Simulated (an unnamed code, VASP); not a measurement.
## One calculation of AgCl, two programs

```xyz
2
Lattice="3.4340 0.0000 0.0000 0.0000 3.4340 0.0000 0.0000 0.0000 3.4340" Properties=species:S:1:pos:R:3 pbc="T T T"
Ag    0.0000    0.0000    0.0000
Cl    1.7170    1.7170    1.7170
```

Alike in both runs: task single point; functional PBE; k mesh 2 × 2 × 2; occupations methfessel-paxton of order 1, width 0.003 eV; no spin polarisation.

```csv
,VASP,unnamed code
version,VASP 6.6.1,unnamed code
potentials or method,"VASP PAW PBE potentials, release 64 (Ag, Cl)","scalar-relativistic, plane waves, PAW"
plane-wave cutoff (eV),500,420
valence electrons in the cell,18,26
```

```tsv
	VASP	unnamed code	unnamed code less VASP
gap on the k mesh at the Fermi level (eV)	0.33	0.33	+0.004
least direct gap on the mesh (eV)	1.71	1.71	+0.001
pressure (GPa)	6.9	7.0	+0.14
```

VASP's potentials hold 18 valence electrons a cell and the unnamed code's 26, so a difference there can come from the potentials and not from the codes.

The k mesh is coarse, so the values compare programs but aren't converged.

Cost of the runs:

- unnamed code: 1.6 s of wall time on 1 thread (processor not recorded), started by `dft run input.yaml --threads 1 --pin off --max-ram 1331MiB --backend cpu --events-out ev --progress --plain --runs-dir out`.

Each run was timed once on a shared host, so it is rough. A time includes anything else that the run computed. The unnamed code was a development build.
